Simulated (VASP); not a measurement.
# AlAs (F-43m) in VASP: G0W0 quasiparticle levels with LDA

Aim: the G0W0 quasiparticle levels of AlAs with LDA.

Everything below comes from runs of VASP 6.6.1. Logs are shortened: lines on timing, memory, paths and dates and some standing lists are left out, and cuts for length are marked.

**1. The cell of the first run**

The structure is cubic, space group F-43m (No. 216). Conventional cell: a = 5.678 Å, b = 5.678 Å, c = 5.678 Å, α = 90.00°, β = 90.00°, γ = 90.00°. Al (site symmetry -43m) has 4 As at 2.46 Å within 3.2 Å. As (site symmetry -43m) has 4 Al at 2.46 Å within 3.2 Å.

**2. G0W0 quasiparticle levels, LDA**

Contents of POSCAR:

```
AlAs
1.0
    0.0000000000      2.8389251756      2.8389251756
    2.8389251756      0.0000000000      2.8389251756
    2.8389251756      2.8389251756      0.0000000000
Al As
1 1
Direct
    0.0000000000      0.0000000000      0.0000000000
    0.2500000000      0.2500000000      0.2500000000
```

Contents of INCAR.step1:

```
PREC = Accurate
ENCUT = 500
EDIFF = 1E-8
ISMEAR = 0
SIGMA = 0.01
LREAL = F
LASPH = T
NELM = 100
ALGO = Normal
LWAVE = T
LCHARG = F
```

Contents of INCAR.step2:

```
PREC = Accurate
ENCUT = 500
EDIFF = 1E-8
ISMEAR = 0
SIGMA = 0.01
LREAL = F
LASPH = T
NELM = 1
ALGO = Exact
LWAVE = T
LCHARG = F
NBANDS = 34
LOPTICS = T
ISTART = 1
```

Contents of INCAR.step3:

```
PREC = Accurate
ENCUT = 500
EDIFF = 1E-8
ISMEAR = 0
SIGMA = 0.01
LREAL = F
LASPH = T
ALGO = EVGW0
LWAVE = F
LCHARG = F
NELMGW = 1
NBANDS = 34
ENCUTGW = 60.0
NOMEGA = 48
PRECFOCK = Fast
ISTART = 1
NBANDSGW = 12
```

Contents of KPOINTS:

```
Automatic mesh
0
Gamma
  4 4 4
```

Potentials or basis: VASP PAW LDA potentials, release 64 (Al_GW, As_GW).

On the command line:

```bash
$ cat potpaw_LDA.64/Al_GW/POTCAR potpaw_LDA.64/As_GW/POTCAR > POTCAR
$ cp INCAR.step1 INCAR
$ mpirun -np 1 vasp_std > vasp.out
$ cp INCAR.step2 INCAR
$ mpirun -np 1 vasp_std > vasp.out
$ cp INCAR.step3 INCAR
$ mpirun -np 1 vasp_std > vasp.out
```

OUTCAR:

```text
PREC = Accurate
   ENCUT = 500
   EDIFF = 1E-8
   ISMEAR = 0
   LREAL = F
   LASPH = T
   NELMGW = 1
   ENCUTGW = 60.0
   PRECFOCK = Fast
   ISTART = 1

 ion  position               nearest neighbor table
   1  0.000  0.000  0.000-   2 2.46   2 2.46   2 2.46   2 2.46
   2  0.250  0.250  0.250-   1 2.46   1 2.46   1 2.46   1 2.46

  LATTYP: Found a face centered cubic cell.
 ALAT       =     5.6778503512

  Lattice vectors:

 A1 = (   0.0000000000,   2.8389251756,   2.8389251756)
 A2 = (   2.8389251756,   0.0000000000,   2.8389251756)
 A3 = (   2.8389251756,   2.8389251756,   0.0000000000)

Analysis of symmetry for initial positions (statically):
=====================================================================
 Subroutine PRICEL returns:
 Original cell was already a primitive cell.

 Routine SETGRP: Setting up the symmetry group for a
 face centered cubic supercell.

 Subroutine GETGRP returns: Found 24 space group operations
 (whereof 24 operations were pure point group operations)
 out of a pool of 48 trial point group operations.

The static configuration has the point symmetry T_d .

Analysis of symmetry for dynamics (positions and initial velocities):
=====================================================================
 Subroutine PRICEL returns:
 Original cell was already a primitive cell.

 Routine SETGRP: Setting up the symmetry group for a
 face centered cubic supercell.

 Subroutine GETGRP returns: Found 24 space group operations
 (whereof 24 operations were pure point group operations)
 out of a pool of 48 trial point group operations.

The dynamic configuration has the point symmetry T_d .

 Subroutine INISYM returns: Found 24 space group operations
 (whereof 24 operations are pure point group operations),
 and found     1 'primitive' translations

----------------------------------------------------------------------------------------

                                     Primitive cell

  volume of cell :      45.7606

  direct lattice vectors                    reciprocal lattice vectors
     0.000000000  2.838925176  2.838925176    -0.176122993  0.176122993  0.176122993
     2.838925176  0.000000000  2.838925176     0.176122993 -0.176122993  0.176122993
     2.838925176  2.838925176  0.000000000     0.176122993  0.176122993 -0.176122993

  length of vectors
     4.014846486  4.014846486  4.014846486     0.305053973  0.305053973  0.305053973

  position of ions in fractional coordinates (direct lattice)
     0.000000000  0.000000000  0.000000000
     0.250000000  0.250000000  0.250000000

  ion indices of the primitive-cell ions
   primitive index   ion index
                 1           1
                 2           2

----------------------------------------------------------------------------------------

 KPOINTS: Automatic mesh

Automatic generation of k-mesh.
 Grid dimensions read from file:
 generate k-points for:    4    4    4

 Generating k-lattice:

  Cartesian coordinates                     Fractional coordinates (reciprocal lattice)
    -0.044030748  0.044030748  0.044030748     0.250000000  0.000000000  0.000000000
     0.044030748 -0.044030748  0.044030748     0.000000000  0.250000000  0.000000000
     0.044030748  0.044030748 -0.044030748     0.000000000  0.000000000  0.250000000

  Length of vectors
     0.076263493  0.076263493  0.076263493

  Shift w.r.t. Gamma in fractional coordinates (k-lattice)
     0.000000000  0.000000000  0.000000000

 Subroutine IBZKPT returns following result:
 ===========================================

 Found      8 irreducible k-points:

 Following reciprocal coordinates:
            Coordinates               Weight
  0.000000  0.000000  0.000000      1.000000
  0.250000  0.000000  0.000000      8.000000
  0.500000  0.000000  0.000000      4.000000
  0.250000  0.250000  0.000000      6.000000
  0.500000  0.250000  0.000000     24.000000
 -0.250000  0.250000  0.000000     12.000000
  0.500000  0.500000  0.000000      3.000000
 -0.250000  0.500000  0.250000      6.000000
   k-points           NKPTS =      8   k-points in BZ     NKDIM =     64   number of bands    NBANDS=     34
   number of dos      NEDOS =    301   number of ions     NIONS =      2
   total plane-waves  NPLWV =  27000
   dimension x,y,z NGX =    30 NGY =   30 NGZ =   30
   dimension x,y,z NGXF=    60 NGYF=   60 NGZF=   60
   ions per type =               1   1
   NGX,Y,Z   is equivalent  to a cutoff of  12.42, 12.42, 12.42 a.u.
   NGXF,Y,Z  is equivalent  to a cutoff of  24.84, 24.84, 24.84 a.u.
 SYSTEM =  unknown system
   PREC   = accura    normal or accurate (medium, high low for compatibility)
   ISTART =      1    job   : 0-new  1-cont  2-samecut
   ICHARG =      0    charge: 1-file 2-atom 10-const
   ISPIN  =      1    spin polarized calculation?
   LNONCOLLINEAR =      F non collinear calculations
   LSORBIT =      F    spin-orbit coupling
   LASPH  =      T    aspherical Exc in radial PAW
   ENCUT  =  500.0 eV  36.75 Ry    6.06 a.u.   7.32  7.32  7.32*2*pi/ulx,y,z
   NELM   =     60;   NELMIN=  2; NELMDL=  0     # of ELM steps
   EDIFF  = 0.1E-07   stopping-criterion for ELM
   LREAL  =      F    real-space projection
   EDIFFG = 0.1E-06   stopping-criterion for IOM
   NSW    =      0    number of steps for IOM
   IBRION =     -1    ionic relax: 0-MD 1-quasi-New 2-CG
   NFREE  =      0    steps in history (QN), initial steepest desc. (CG)
   ISIF   =      0    stress and relaxation
   ISYM   =      3    0-nonsym 1-usesym 2-fastsym
   POTIM  = 0.5000    time-step for ionic-motion
   TEBEG  =    0.0;   TEEND  =   0.0 temperature during run
   PSTRESS=    0.0 pullay stress
   NELECT =       8.0000    total number of electrons
   NUPDOWN=      -1.0000    fix difference up-down
   EMIN   =  10.00;   EMAX   =-10.00  energy-range for DOS
   EFERMI =   0.00;   METHOD = LEGACY
   ISMEAR =     0;   SIGMA  =   0.01  broadening in eV -4-tet -1-fermi 0-gaus
   EFERMI_NEDOS =   21; number of points for ismear=-14 and -15
   IALGO  =     38    algorithm
   IMIX   =      4    mixing-type and parameters
     AMIX     =   0.40;   BMIX     =  1.00
     AMIX_MAG =   1.60;   BMIX_MAG =  1.00
  volume/ion in A,a.u.               =      22.88       154.40
  Fermi-wavevector in a.u.,A,eV,Ry     =   0.915393  1.729842 11.400923  0.837944
  Thomas-Fermi vector in A             =   2.040129
   LORBIT       =      0    0 simple, 1 ext, 2 COOP (PROOUT), +10 PAW based schemes
   GGA     = CA    functional components
   LHFCALC =     T    Hartree Fock is set to
   PRECFOCK=fast      Normal, Fast or Accurate (Low or Medium for compatibility)
   ENCUT4O =  -1.0   cutoff for four orbital integrals eV
   NKREDX  =     1    reduce k-point grid by
   NKREDY  =     1    reduce k-point grid by
   NKREDZ  =     1    reduce k-point grid by
   AEXX    =    1.0000 exact exchange contribution
   HFSCREEN=    0.0000 screening length (either q_TF or 0.3 A-1)
   HFSCREENC=   0.0000 screening length for correlation (either q_TF or 0.3 A-1)
   ENCUTFOCK=  -1.0 apply spherical cutoff to Coloumb kernel
   IVDW    =     0    specifies the selected vdW correction
   LEPSILON=     F    determine dielectric tensor
   LRPA    =     F    only Hartree local field effects (RPA)
   LRPAFORCE           =     F    calculate RPA forces
   ENCUTGW             =  60.0    cutoff for response function in eV
   ENCUTGWSOFT         =  48.0    soft cutoff for Coulomb kernel in GW response function in eV
   ENCUTLF             =  -1.0    cutoff for local field effects
   NELMGW              =     1    number of iterations in solving QP/BSE equation
   NELMHF              =     1    number of iterations in the inner HF iteration
   NKREDLFX            =     1    NKREDLFY  =   1   NKREDLFZ  =   1
 non-spin polarized calculation
 Gauss-broadening in eV      SIGMA  =   0.01
  energy-cutoff  :      500.00
  volume of cell :       45.76
 maximum number of plane-waves:      1211
 NGX is ok and might be reduce to    30
  NGX = 18; NGY = 18; NGZ = 18
   NGX = 15   NGY = 15   NGZ = 15
 maximum number of plane-waves:        59
 NGX is ok and might be reduce to    14

 QP shifts <psi_nk| G(iteration)W_0 |psi_nk>: iteration 1
 for sc-GW calculations column KS-energies equals QP-energies in previous step
 and V_xc(KS)=  KS-energies - (<T + V_ion + V_H > + <T+V_H+V_ion>^1  + <V_x>^1)

 k-point   1 :       0.0000    0.0000    0.0000
  band No.  KS-energies  QP-energies   sigma(KS)   V_xc(KS)     V^pw_x(r,r')   Z            occupation Imag(sigma)

      1      -8.4995      -8.5083     -11.1602     -11.1467     -17.8678       0.6530       2.0000       1.1507
      2       3.3499       3.4660     -11.3435     -11.4942     -13.2453       0.7701       2.0000       0.0738
      3       3.3499       3.4660     -11.3435     -11.4942     -13.2453       0.7701       2.0000       0.0738
      4       3.3499       3.4660     -11.3435     -11.4942     -13.2453       0.7701       2.0000       0.0738
      5       5.1362       6.1723      -8.9834     -10.3228      -5.5958       0.7736       0.0000      -0.0803
      6       7.5476       8.2408      -8.4683      -9.3856      -4.5275       0.7556       0.0000      -0.1091
      7       7.5476       8.2408      -8.4683      -9.3856      -4.5275       0.7556       0.0000      -0.1091
      8       7.5476       8.2408      -8.4683      -9.3856      -4.5275       0.7556       0.0000      -0.1091
      9      11.8861      12.4345      -7.2412      -7.9606      -2.2564       0.7622       0.0000      -0.3072
     10      12.3390      13.0280      -8.3208      -9.2441      -3.6252       0.7463       0.0000      -0.2561
     11      12.3390      13.0280      -8.3208      -9.2441      -3.6252       0.7463       0.0000      -0.2561
     12      14.5998      15.0764      -7.2976      -7.9344      -1.9964       0.7483       0.0000      -0.5407

 k-point   2 :       0.2500    0.0000    0.0000
  band No.  KS-energies  QP-energies   sigma(KS)   V_xc(KS)     V^pw_x(r,r')   Z            occupation Imag(sigma)

      1      -7.9283      -7.8938     -11.2894     -11.3409     -17.8015       0.6706       2.0000       1.0867
      2      -0.0660      -0.1219     -10.5536     -10.4772     -13.2726       0.7322       2.0000       0.1437
      3       2.8709       2.9369     -11.1947     -11.2811     -13.1633       0.7636       2.0000       0.0788
      4       2.8709       2.9369     -11.1947     -11.2811     -13.1633       0.7636       2.0000       0.0788
      5       5.7803       6.6025      -8.6075      -9.6767      -5.0741       0.7690       0.0000      -0.0853
      6       8.1689       8.8671      -8.4620      -9.3914      -4.3683       0.7512       0.0000      -0.1251
      7       8.1689       8.8671      -8.4620      -9.3914      -4.3683       0.7512       0.0000      -0.1251
      8       9.6050      10.4778      -8.9914     -10.1625      -4.7545       0.7453       0.0000      -0.1732
      9      11.5898      12.2028      -8.0598      -8.8731      -3.4031       0.7536       0.0000      -0.2529
     10      11.5898      12.2028      -8.0598      -8.8731      -3.4031       0.7536       0.0000      -0.2529
     11      12.4940      12.9245      -7.0607      -7.6325      -2.0157       0.7528       0.0000      -0.3484
     12      15.4381      16.1105      -7.7532      -8.6602      -2.3184       0.7414       0.0000      -0.5662
[... 68 lines left out ...]
      1      -6.5550      -6.3572     -11.7879     -12.0725     -17.8440       0.6953       2.0000       0.8789
      2      -2.0907      -2.2592     -10.3296     -10.0883     -14.0389       0.6980       2.0000       0.2816
      3       1.1798       1.0820     -10.7767     -10.6456     -13.2152       0.7457       2.0000       0.1074
      4       1.1798       1.0820     -10.7767     -10.6456     -13.2152       0.7457       2.0000       0.1074
      5       4.6672       5.1382      -7.5766      -8.1822      -4.1434       0.7777       0.0000      -0.0786
      6       5.5165       6.1094      -8.0819      -8.8467      -4.6519       0.7753       0.0000      -0.0787
      7      13.4545      14.2913      -8.9557     -10.1214      -3.3317       0.7179       0.0000      -0.5128
      8      13.4545      14.2913      -8.9557     -10.1214      -3.3317       0.7179       0.0000      -0.5128
      9      14.8086      15.7937      -9.2309     -10.5661      -3.8651       0.7378       0.0000      -0.5654
     10      15.8177      16.6273      -8.8716      -9.9541      -3.6339       0.7479       0.0000      -0.5790
     11      15.8177      16.6273      -8.8716      -9.9541      -3.6339       0.7479       0.0000      -0.5790
     12      16.2946      17.0604      -8.1564      -9.1817      -2.3905       0.7469       0.0000      -0.7428

 k-point   8 :      -0.2500    0.5000    0.2500
  band No.  KS-energies  QP-energies   sigma(KS)   V_xc(KS)     V^pw_x(r,r')   Z            occupation Imag(sigma)

      1      -6.5234      -6.3235     -11.8249     -12.1139     -17.8741       0.6917       2.0000       0.8674
      2      -1.7512      -1.9052     -10.4427     -10.2230     -13.9964       0.7010       2.0000       0.2463
      3       0.1656       0.0076     -10.3000     -10.0854     -12.9109       0.7362       2.0000       0.1336
      4       0.5167       0.3811     -10.1783      -9.9949     -12.5412       0.7398       2.0000       0.1147
      5       7.5730       8.1667      -8.3595      -9.1385      -4.6353       0.7621       0.0000      -0.1102
      6       8.8487       9.7550      -9.1171     -10.3252      -4.9930       0.7502       0.0000      -0.1483
      7       8.8968       9.6274      -8.2422      -9.2203      -3.7233       0.7469       0.0000      -0.1687
      8       9.2783       9.8631      -8.0894      -8.8616      -3.9179       0.7572       0.0000      -0.1428
      9      13.7443      14.5612      -8.8999     -10.0295      -3.3600       0.7231       0.0000      -0.5199
     10      15.5000      16.4012      -9.1104     -10.3328      -3.6993       0.7373       0.0000      -0.5907
     11      15.7486      16.5645      -8.5629      -9.6653      -2.9796       0.7401       0.0000      -0.6712
     12      17.1221      18.0191      -8.7120      -9.9190      -3.1901       0.7432       0.0000      -0.7169
```

Run time: 2 min. Hardware: 1 thread of Intel Xeon 8259CL, shared host; peak memory 0.46 GiB.

What came out:

```
Quasiparticle gap                                   : 1.67 eV
Least direct quasiparticle gap                      : 2.71 eV
Band gap of the starting levels on the mesh         : 1.32 eV
Least direct gap of the starting levels on the mesh : 1.79 eV
```

Caveat: the k points lie up to 0.48 Å⁻¹ apart; bands, screening cutoff and mesh are small and nothing is extrapolated, so the quasiparticle values aren't converged.
